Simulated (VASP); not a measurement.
## Ti3C2: relaxation of cell and atoms with PBEsol

Crystal: Ti3C2.

```
CELL_PARAMETERS angstrom
2.93912 0.00000 0.00000
-1.46956 2.54535 0.00000
0.00000 0.00000 14.38849
ATOMIC_POSITIONS crystal
Ti 0.33333 0.66667 0.84046
Ti 0.66667 0.33333 0.34046
Ti 0.66667 0.33333 0.15954
Ti 0.33333 0.66667 0.65954
Ti 0.00000 0.00000 0.00000
Ti 0.00000 0.00000 0.50000
C 0.66667 0.33333 0.91328
C 0.33333 0.66667 0.41328
C 0.66667 0.33333 0.58672
C 0.33333 0.66667 0.08672
```

| Property | Result |
| --- | --- |
| Program | VASP 6.6.1 |
| Task | relaxation of cell and atoms |
| Functional | PBEsol |
| Potentials or basis | VASP PAW PBE potentials, release 64 (Ti_sv, C) |
| Cutoff | 600 eV |
| k mesh | 12 × 12 × 4 |
| Occupations | gaussian, width 0.1 eV |
| Spin | no spin polarisation |
| Target pressure | 20 GPa |
| Dipole correction | no |
| Further INCAR settings | ALGO = Normal; EDIFF = 1e-06; IBRION = 2; EDIFFG = -0.008; NSW = 70; ISIF = 3 |

```
Relaxed volume                                             : 10.77 Å³/atom
Relaxed cell                                               : a = 2.944 Å, b = 2.944 Å, c = 14.354 Å, α = 90.00°, β = 90.00°, γ = 120.00°
Space group after relaxing (to 0.1 Å)                      : P6_3/mmc (No. 194)
Energy change on relaxing (the run minimises the enthalpy) : -7.6 meV/atom
Ionic steps                                                : 12
Pressure after relaxing                                    : 20.0 GPa
Largest force after relaxing                               : 0.004 eV/Å
Band gap on the k mesh                                     : zero (bands 44 and 45 overlap by 0.68 eV)
```

Forces on the atoms (eV/Å):
```
Ti   0.000  0.000  0.001
Ti   0.000  0.000  0.001
Ti   0.000  0.000 -0.001
Ti   0.000  0.000 -0.001
Ti   0.000  0.000  0.000
Ti   0.000  0.000  0.000
C    0.000  0.000  0.004
C    0.000  0.000  0.004
C    0.000  0.000 -0.004
C    0.000  0.000 -0.004
```

The path:
```tsv
step	energy change (eV)	largest force (eV/Å)	pressure (GPa)	volume (Å³)
1	0.0000	0.7985	23.94	107.64
2	-0.4401	0.6333	10.04	111.82
3	-0.2275	0.2421	18.54	109.14
4	-0.1340	0.1488	19.60	108.26
5	-0.0605	0.1824	20.35	107.64
6	-0.0704	0.0254	19.98	107.70
7	-0.0700	0.0247	20.01	107.69
8	-0.0702	0.0268	20.00	107.70
9	-0.0701	0.0069	20.11	107.69
10	-0.0701	0.0044	20.10	107.69
11	-0.0825	0.0035	19.90	107.79
12	-0.0762	0.0041	19.98	107.74
```

Final structure:
```
Ti C
1.0
     2.94406    0.00000    0.00000
    -1.47203    2.54963    0.00000
     0.00000    0.00000   14.35386
Ti C
6 4
Cartesian
  0.0000 1.6998 12.0227
  1.4720 0.8499 4.8458
  1.4720 0.8499 2.3311
  0.0000 1.6998 9.5081
  0.0000 0.0000 0.0000
  0.0000 0.0000 7.1769
  1.4720 0.8499 13.0962
  0.0000 1.6998 5.9193
  1.4720 0.8499 8.4346
  0.0000 1.6998 1.2576
```

Levels at points of the mesh, in eV from the Fermi level:
```
           k point  band 42  band 43  band 44  band 45  band 46  band 47
(0.00, 0.00, 0.00)    -1.59    -0.10     0.44     0.44     0.48     0.70
(0.50, 0.00, 0.00)    -1.73    -1.50    -1.44     0.31     0.71     2.04
(0.00, 0.00, 0.50)    -1.68     0.19     0.19     0.55     0.55     0.55
(0.50, 0.00, 0.50)    -1.87    -1.46    -1.46     0.51     0.51     2.14
```

Run time: 92 min on 1 thread of Intel Xeon 8259CL (shared host), peak memory 0.46 GiB.

Caveat: the cell is relaxed towards a set pressure, so the run minimises the enthalpy, not the energy; the PAW data sets were made with another functional, which shifts forces and pressure a little.
